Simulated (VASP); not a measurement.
## Ge2TeO3: single point with PBE

The system is Ge2TeO3.

```xyz
6
Lattice="5.7144 0.0000 0.0000 0.0000 5.7144 0.0000 0.0000 0.0000 3.6140" Properties=species:S:1:pos:R:3 pbc="T T T"
Ge    2.8572    0.0000    0.0000
Ge    0.0000    2.8572    0.0000
Te    2.8572    2.8572    0.0000
O     2.8572    0.0000    1.8070
O     0.0000    2.8572    1.8070
O     0.0000    0.0000    1.8070
```

The cell was generated, and may not be a known phase.

```json
{
 "Program": "VASP 6.6.1",
 "Task": "single point",
 "Functional": "PBE",
 "Potentials or basis": "VASP PAW PBE potentials, release 64 (Ge_d, Te, O)",
 "Cutoff": "520 eV",
 "k mesh": "4 × 4 × 4",
 "Occupations": "gaussian, width 0.1 eV",
 "Spin": "no spin polarisation",
 "Dipole correction": "no",
 "Further INCAR settings": "ALGO = Normal; EDIFF = 1e-06; NBANDS = 35"
}
```

```json
{"Pressure": "0.1 GPa", "Band gap on the k mesh": "zero (bands 26 and 27 overlap by 0.50 eV)"}
```

Stress tensor (GPa, compression positive):
```
0.17 0.00 0.00
0.00 0.17 0.00
0.00 0.00 0.07
```

Levels at points of the mesh, in eV from the Fermi level:
```csv
k point,band 22,band 23,band 24,band 25,band 26,band 27,band 28,band 29,band 30,band 31
"(0.00, 0.00, 0.00)",-3.89,-1.02,-1.02,-0.03,0.01,0.01,1.16,3.86,3.86,5.00
"(0.50, 0.00, 0.00)",-3.49,-1.04,-0.38,-0.04,-0.02,0.45,1.05,3.06,3.16,3.33
"(0.50, 0.50, 0.00)",-3.35,-0.49,-0.49,-0.06,0.46,0.46,0.95,1.94,3.14,3.24
"(0.00, 0.00, 0.50)",-2.85,-2.85,-0.95,0.10,0.10,1.65,1.65,1.74,1.84,6.37
"(0.50, 0.00, 0.50)",-2.03,-1.67,-0.89,-0.37,0.09,0.98,1.46,1.75,2.23,3.59
"(0.50, 0.50, 0.50)",-1.66,-1.66,-1.14,-0.43,-0.43,0.99,1.35,2.24,2.75,3.44
```

Run time: 2.8 min on 1 thread of Oxide Virtual Turin-like Processor, on a shared host, peak memory 0.21 GiB.

Caveat: the k points lie up to 0.43 Å⁻¹ apart; semilocal functionals underestimate gaps, and a narrow one can read as zero; spin-orbit coupling is left out, which moves the levels of the heavy elements.
